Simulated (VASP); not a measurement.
# MoSeS in VASP: settings compared

The runs below take MoSeS through single point, with LDA, r2SCAN.

Program: VASP 6.6.1. These are calculated values, not measurements. Logs are shortened: lines on timing, memory, paths and dates and some standing lists are left out, and cuts for length are marked.

## (1) The cell of the first run

The cell holds a slab with vacuum, 3 atoms: a = 3.253 Å, b = 3.253 Å, c = 30.291 Å, α = 90.00°, β = 90.00°, γ = 120.00°.

## (2) Single point, LDA

INCAR

```
SYSTEM = MoSeS
PREC = Accurate ; ENCUT = 520
EDIFF = 1E-6 ; ISMEAR = -1
SIGMA = 0.02 ; LREAL = .FALSE.
LASPH = .TRUE. ; NELM = 100
ALGO = Normal ; ISIF = 2
LWAVE = .FALSE. ; LCHARG = .FALSE.
LDIPOL = .TRUE. ; IDIPOL = 3
DIPOL = 0.5 0.5 0.297 ; GGA = CA
NBANDS = 20
```

KPOINTS

```
Automatic mesh
0
G
  12 12 1
  0 0 0
```

POSCAR

```
MoSeS
1.0
    3.2525386376      0.0000000000      0.0000000000
   -1.6262693188      2.8167810870      0.0000000000
    0.0000000000      0.0000000000     30.2913619384
Mo S Se
1 1 1
Direct
    0.0000000000      0.0000000000      0.2996197720
    0.3333333333      0.6666666667      0.3495396330
    0.6666666667      0.3333333333      0.2421838122
```

Potentials or basis: VASP PAW LDA potentials, release 64 (Mo_sv, S, Se).

Run with:

```console
$ cat potpaw_LDA.64/Mo_sv/POTCAR potpaw_LDA.64/S/POTCAR potpaw_LDA.64/Se/POTCAR > POTCAR
$ mpirun -np 1 vasp_std > vasp.out
```

OUTCAR:

```text
SYSTEM = MoSeS
   PREC = Accurate
   ENCUT = 520
   EDIFF = 1E-6
   ISMEAR = -1
   LREAL = .FALSE.
   LASPH = .TRUE.
   NELM = 100
   ISIF = 2
   GGA = CA

 ion  position               nearest neighbor table
   1  0.000  0.000  0.300-   2 2.41   2 2.41   2 2.41   3 2.56   3 2.56   3 2.56
   2  0.333  0.667  0.350-   1 2.41   1 2.41   1 2.41
   3  0.667  0.333  0.242-   1 2.56   1 2.56   1 2.56

  LATTYP: Found a hexagonal cell.
 ALAT       =     3.2525386376
 C/A-ratio  =     9.3131443815

  Lattice vectors:

 A1 = (   3.2525386376,   0.0000000000,   0.0000000000)
 A2 = (  -1.6262693188,   2.8167810870,   0.0000000000)
 A3 = (   0.0000000000,   0.0000000000,  30.2913619384)

Analysis of symmetry for initial positions (statically):
=====================================================================
 Subroutine PRICEL returns:
 Original cell was already a primitive cell.

 Routine SETGRP: Setting up the symmetry group for a
 hexagonal supercell.

 Subroutine GETGRP returns: Found  6 space group operations
 (whereof  6 operations were pure point group operations)
 out of a pool of 24 trial point group operations.

The static configuration has the point symmetry C_3v.

Analysis of symmetry for dynamics (positions and initial velocities):
=====================================================================
 Subroutine PRICEL returns:
 Original cell was already a primitive cell.

 Routine SETGRP: Setting up the symmetry group for a
 hexagonal supercell.

 Subroutine GETGRP returns: Found  6 space group operations
 (whereof  6 operations were pure point group operations)
 out of a pool of 24 trial point group operations.

The dynamic configuration has the point symmetry C_3v.

 Subroutine INISYM returns: Found  6 space group operations
 (whereof  6 operations are pure point group operations),
 and found     1 'primitive' translations

----------------------------------------------------------------------------------------

                                     Primitive cell

  volume of cell :     277.5200

  direct lattice vectors                    reciprocal lattice vectors
     3.252538638  0.000000000  0.000000000     0.307452151  0.177507582  0.000000000
    -1.626269319  2.816781087  0.000000000     0.000000000  0.355015164  0.000000000
     0.000000000  0.000000000 30.291361938     0.000000000  0.000000000  0.033012712

  length of vectors
     3.252538638  3.252538638 30.291361938     0.355015164  0.355015164  0.033012712

  position of ions in fractional coordinates (direct lattice)
     0.000000000  0.000000000  0.299619772
     0.333333333  0.666666667  0.349539633
     0.666666667  0.333333333  0.242183812

  ion indices of the primitive-cell ions
   primitive index   ion index
                 1           1
                 2           2
                 3           3

----------------------------------------------------------------------------------------

 KPOINTS: Automatic mesh

Automatic generation of k-mesh.
 Grid dimensions read from file:
 generate k-points for:   12   12    1

 Generating k-lattice:

  Cartesian coordinates                     Fractional coordinates (reciprocal lattice)
     0.025621013  0.014792299  0.000000000     0.083333333 -0.000000000  0.000000000
     0.000000000  0.029584597  0.000000000     0.000000000  0.083333333  0.000000000
     0.000000000  0.000000000  0.033012712     0.000000000  0.000000000  1.000000000

  Length of vectors
     0.029584597  0.029584597  0.033012712

  Shift w.r.t. Gamma in fractional coordinates (k-lattice)
     0.000000000  0.000000000  0.000000000

 Subroutine IBZKPT returns following result:
 ===========================================

 Found     19 irreducible k-points:

 Following reciprocal coordinates:
            Coordinates               Weight
  0.000000  0.000000  0.000000      1.000000
  0.083333  0.000000  0.000000      6.000000
  0.166667  0.000000  0.000000      6.000000
  0.250000  0.000000  0.000000      6.000000
  0.333333  0.000000  0.000000      6.000000
  0.416667  0.000000  0.000000      6.000000
[... 11 lines left out ...]
  0.333333  0.250000  0.000000     12.000000
  0.333333  0.333333  0.000000      2.000000
   k-points           NKPTS =     19   k-points in BZ     NKDIM =     19   number of bands    NBANDS=     20
   number of dos      NEDOS =    301   number of ions     NIONS =      3
   total plane-waves  NPLWV = 138240
   dimension x,y,z NGX =    24 NGY =   24 NGZ =  240
   dimension x,y,z NGXF=    48 NGYF=   48 NGZF=  480
   ions per type =               1   1   1
   NGX,Y,Z   is equivalent  to a cutoff of  12.27, 12.27, 13.17 a.u.
   NGXF,Y,Z  is equivalent  to a cutoff of  24.53, 24.53, 26.34 a.u.
 SYSTEM =  MoSeS
   PREC   = accura    normal or accurate (medium, high low for compatibility)
   ISTART =      0    job   : 0-new  1-cont  2-samecut
   ICHARG =      2    charge: 1-file 2-atom 10-const
   ISPIN  =      1    spin polarized calculation?
   LNONCOLLINEAR =      F non collinear calculations
   LSORBIT =      F    spin-orbit coupling
   LASPH  =      T    aspherical Exc in radial PAW
   ENCUT  =  520.0 eV  38.22 Ry    6.18 a.u.   6.05  6.05 56.32*2*pi/ulx,y,z
   NELM   =    100;   NELMIN=  2; NELMDL= -5     # of ELM steps
   EDIFF  = 0.1E-05   stopping-criterion for ELM
   LREAL  =      F    real-space projection
   EDIFFG = 0.1E-04   stopping-criterion for IOM
   NSW    =      0    number of steps for IOM
   IBRION =     -1    ionic relax: 0-MD 1-quasi-New 2-CG
   NFREE  =      0    steps in history (QN), initial steepest desc. (CG)
   ISIF   =      2    stress and relaxation
   ISYM   =      2    0-nonsym 1-usesym 2-fastsym
   POTIM  = 0.5000    time-step for ionic-motion
   TEBEG  =    0.0;   TEEND  =   0.0 temperature during run
   PSTRESS=    0.0 pullay stress
   NELECT =      26.0000    total number of electrons
   NUPDOWN=      -1.0000    fix difference up-down
   EMIN   =  10.00;   EMAX   =-10.00  energy-range for DOS
   EFERMI =   0.00;   METHOD = LEGACY
   ISMEAR =    -1;   SIGMA  =   0.02  broadening in eV -4-tet -1-fermi 0-gaus
   EFERMI_NEDOS =   21; number of points for ismear=-14 and -15
   IALGO  =     38    algorithm
   IMIX   =      4    mixing-type and parameters
     AMIX     =   0.40;   BMIX     =  1.00
     AMIX_MAG =   1.60;   BMIX_MAG =  1.00
  volume/ion in A,a.u.               =      92.51       624.27
  Fermi-wavevector in a.u.,A,eV,Ry     =   0.743535  1.405077  7.521894  0.552844
  Thomas-Fermi vector in A             =   1.838673
   LORBIT       =      0    0 simple, 1 ext, 2 COOP (PROOUT), +10 PAW based schemes
   GGA     = CA    functional components
   LHFCALC =     F    Hartree Fock is set to
   AEXX    =    0.0000 exact exchange contribution
   IVDW    =     0    specifies the selected vdW correction
   LEPSILON=     F    determine dielectric tensor
   LRPA    =     F    only Hartree local field effects (RPA)
 non-spin polarized calculation
  energy-cutoff  :      520.00
  volume of cell :      277.52
 maximum number of plane-waves:      7540
   NGX = 13   NGY = 13   NGZ =113

 dipolmoment           0.000000      0.000000     -0.000001 electrons x Angstroem

 number of electron      26.0000001 magnetization

 dipolmoment           0.000000      0.000000      0.027801 electrons x Angstroem

 Free energy of the ion-electron system (eV)
  ---------------------------------------------------
  ext. energy  EPLUGINS =         0.00000000
  ---------------------------------------------------
  free energy    TOTEN  =       -22.59760452 eV

  energy without entropy =      -22.59611230  energy(sigma->0) =      -22.59685841

 E-fermi :  -2.4774     XC(G=0):  -2.6555

 val. band max:       -2.6725298997   @ k =   0.3333   0.2500   0.0000
 cond. band min:      -2.4566308074   @ k =   0.1667   0.1667   0.0000
 fundamental gap:      0.2158990923
 Fermi energy:        -2.4773719564

 k-point     1 :       0.0000    0.0000    0.0000
  band No.  band energies     occupation
      1     -63.9081      2.00000
      2     -38.1700      2.00000
      3     -38.0959      2.00000
      4     -38.0959      2.00000
      5     -17.5112      2.00000
      6     -16.2944      2.00000
[... 12 lines left out ...]
     19       2.3015      0.00000
     20       2.4155      0.00000

 k-point     2 :       0.0833    0.0000    0.0000
  band No.  band energies     occupation
      1     -63.9061      2.00000
      2     -38.1659      2.00000
      3     -38.1166      2.00000
      4     -38.1006      2.00000
      5     -17.4103      2.00000
      6     -16.2518      2.00000
[... 12 lines left out ...]
     19       2.4627      0.00000
     20       2.5510      0.00000

 k-point     3 :       0.1667    0.0000    0.0000
  band No.  band energies     occupation
      1     -63.9008      2.00000
      2     -38.1731      2.00000
      3     -38.1542      2.00000
      4     -38.1136      2.00000
      5     -17.1225      2.00000
      6     -16.1300      2.00000
[... 12 lines left out ...]
     19       2.8816      0.00000
     20       2.9531      0.00000

 k-point     4 :       0.2500    0.0000    0.0000
  band No.  band energies     occupation
      1     -63.8935      2.00000
      2     -38.2489      2.00000
      3     -38.1390      2.00000
      4     -38.1313      2.00000
      5     -16.6993      2.00000
      6     -15.9418      2.00000
[... 314 lines left out ...]
 k-point    18 :       0.3333    0.2500    0.0000
  band No.  band energies     occupation
      1     -63.8763      2.00000
      2     -38.3434      2.00000
      3     -38.2564      2.00000
      4     -38.1025      2.00000
      5     -15.5855      2.00000
      6     -15.2498      2.00000
[... 12 lines left out ...]
     19       4.4738      0.00000
     20       5.1589      0.00000

 k-point    19 :       0.3333    0.3333    0.0000
  band No.  band energies     occupation
      1     -63.8753      2.00000
      2     -38.3095      2.00000
      3     -38.3029      2.00000
      4     -38.1005      2.00000
      5     -15.4876      2.00000
      6     -15.2327      2.00000
[... 12 lines left out ...]
     19       5.1450      0.00000
     20       5.2843      0.00000

------------------------ aborting loop because EDIFF is reached ----------------------------------------

 vacuum level on the upper side and lower side of the slab       (xc-potential included)         0.263        -0.277

  FORCE on cell =-STRESS in cart. coord.  units (eV):
  Direction    XX          YY          ZZ          XY          YZ          ZX
  --------------------------------------------------------------------------------------
  -------------------------------------------------------------------------------------
  Total       -2.4634763     -2.4634763     -0.8942305      0.0000000     -0.0000000      0.0000000
  in kB      -14.2221287    -14.2221287     -5.1625669      0.0000000     -0.0000000      0.0000000
  external PRESSURE =     -11.2022748 kB  Pullay stress =       0.0000000 kB

 VOLUME and BASIS-vectors are now :
 -----------------------------------------------------------------------------
  energy-cutoff  :      520.00
  volume of cell :      277.52
      direct lattice vectors                 reciprocal lattice vectors
     3.252538638  0.000000000  0.000000000     0.307452151  0.177507582  0.000000000
    -1.626269319  2.816781087  0.000000000     0.000000000  0.355015164  0.000000000
     0.000000000  0.000000000 30.291361938     0.000000000  0.000000000  0.033012712

 POSITION                                       TOTAL-FORCE (eV/Angst)
 -----------------------------------------------------------------------------------
      0.00000      0.00000      9.07589         0.000000     -0.000000      0.117900
     -0.00000      1.87785     10.58803         0.000000      0.000000     -0.332484
      1.62627      0.93893      7.33608        -0.000000      0.000000      0.214584
 -----------------------------------------------------------------------------------
    total drift:                               -0.000000     -0.000000      0.000309

  FREE ENERGIE OF THE ION-ELECTRON SYSTEM (eV)
  ---------------------------------------------------
  free  energy   TOTEN  =       -22.5976045239 eV

  energy  without entropy=      -22.5961123016  energy(sigma->0) =      -22.59685841

 vacuum level on the upper side and lower side of the slab         2.796         2.246
```

It took 3.8 min on 1 thread of Intel Xeon 8259CL, shared host; peak memory 0.36 GiB.

What came out:

* Free energy: -22.5976 eV
* Largest force: 0.332 eV/Å
* Band gap on the k mesh: zero (bands 13 and 14 overlap by 0.21 eV)

Forces in eV/Å, atoms in the order of the input:
```
Mo   0.000  0.000  0.118
S    0.000  0.000 -0.332
Se   0.000  0.000  0.215
```

Levels at points of the mesh, in eV from the Fermi level:
```
           k point  band 10  band 11  band 12  band 13  band 14  band 15  band 16  band 17
(0.00, 0.00, 0.00)    -3.12    -0.98    -0.98    -0.92     0.07     0.07     3.20     3.20
(0.50, 0.00, 0.00)    -3.95    -2.92    -2.01    -1.47     0.87     1.47     3.23     3.70
```

## (3) Single point, r2SCAN

POSCAR is that of step 2.

INCAR.step1

```
SYSTEM = MoSeS
ALGO = Normal
DIPOL = 0.5 0.5 0.297
EDIFF = 1E-4
ENCUT = 520
GGA = PE
IDIPOL = 3
ISMEAR = -1
LASPH = .True.
LCHARG = .False.
LDIPOL = .True.
LREAL = .False.
LWAVE = .True.
NBANDS = 20
NELM = 100
PREC = Accurate
SIGMA = 0.02
```

INCAR.step2

```
SYSTEM = MoSeS
ALGO = Normal
DIPOL = 0.5 0.5 0.297
EDIFF = 1E-6
ENCUT = 520
IDIPOL = 3
ISIF = 2
ISMEAR = -1
ISTART = 1
LASPH = .True.
LCHARG = .False.
LDIPOL = .True.
LMIXTAU = .True.
LREAL = .False.
LWAVE = .False.
METAGGA = R2SCAN
NBANDS = 20
NELM = 100
PREC = Accurate
SIGMA = 0.02
```

KPOINTS

```
k-points
0
Gamma
  12 12 1
  0 0 0
```

Potentials or basis: VASP PAW PBE potentials, release 64 (Mo_sv, S, Se).

Run with:

```console
$ cat potpaw_PBE.64/Mo_sv/POTCAR potpaw_PBE.64/S/POTCAR potpaw_PBE.64/Se/POTCAR > POTCAR
$ cp INCAR.step1 INCAR
$ mpirun -np 1 vasp_std > vasp.out
$ cp INCAR.step2 INCAR
$ mpirun -np 1 vasp_std > vasp.out
```

It took 13 min on 1 thread of Intel Xeon 8259CL, shared host; peak memory 0.47 GiB.

Results (log left out):

- Free energy: -50.1034 eV
- Largest force: 0.030 eV/Å
- Band gap on the k mesh: zero (bands 13 and 14 overlap by 0.30 eV)

Forces in eV/Å, atoms in the order of the input:
```
Mo   0.000  0.000  0.024
S    0.000  0.000  0.006
Se   0.000  0.000 -0.030
```

Levels at points of the mesh, in eV from the Fermi level:
| k point | band 9 | band 10 | band 11 | band 12 | band 13 | band 14 | band 15 | band 16 | band 17 | band 18 |
| --- | --- | --- | --- | --- | --- | --- | --- | --- | --- | --- |
| (0.00, 0.00, 0.00) | -4.00 | -3.33 | -1.02 | -1.02 | -0.93 | -0.02 | -0.02 | 3.34 | 3.34 | 4.41 |
| (0.50, 0.00, 0.00) | -4.98 | -4.21 | -3.17 | -2.08 | -1.64 | 0.92 | 1.59 | 3.37 | 3.98 | 5.38 |

Caveat: the PAW data sets were made with another functional, which shifts forces and pressure a little.
